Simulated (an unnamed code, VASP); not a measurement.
## One calculation of Tl, two programs

```
CELL_PARAMETERS angstrom
3.15615 0.00000 0.00000
0.00000 3.15615 0.00000
0.00000 0.00000 3.15615
ATOMIC_POSITIONS crystal
Tl 0.00000 0.00000 0.00000
```

Alike in both runs: task relaxation of cell and atoms; functional PBEsol; k mesh 18 × 18 × 18; occupations gaussian, width 0.1 eV; no spin polarisation.

```csv
,VASP,unnamed code
version,VASP 6.6.1,unnamed code
potentials or method,"VASP PAW PBE potentials, release 64 (Tl_d)","scalar-relativistic, plane waves, PAW"
plane-wave cutoff (eV),600,420
valence electrons in the cell,13,13
```

The unnamed code gave:

```
gap on the k mesh at the Fermi level, each at its own relaxed structure (eV)  : none
relaxed volume (Å³/atom)                                                      : 31.06
relaxed length of the cell vector where the two differ most in proportion (Å) : 3.143
```

Task: Estimate VASP's values.

Result: gap on the k mesh at the Fermi level, each at its own relaxed structure (eV): none; relaxed volume (Å³/atom): 31.04; relaxed length of the cell vector where the two differ most in proportion (Å): 3.143.

VASP's potentials were made for PBE, not for PBEsol. A gap of «none» marks a metal or a gap that the smearing closes.

Neither program's run includes spin-orbit coupling.
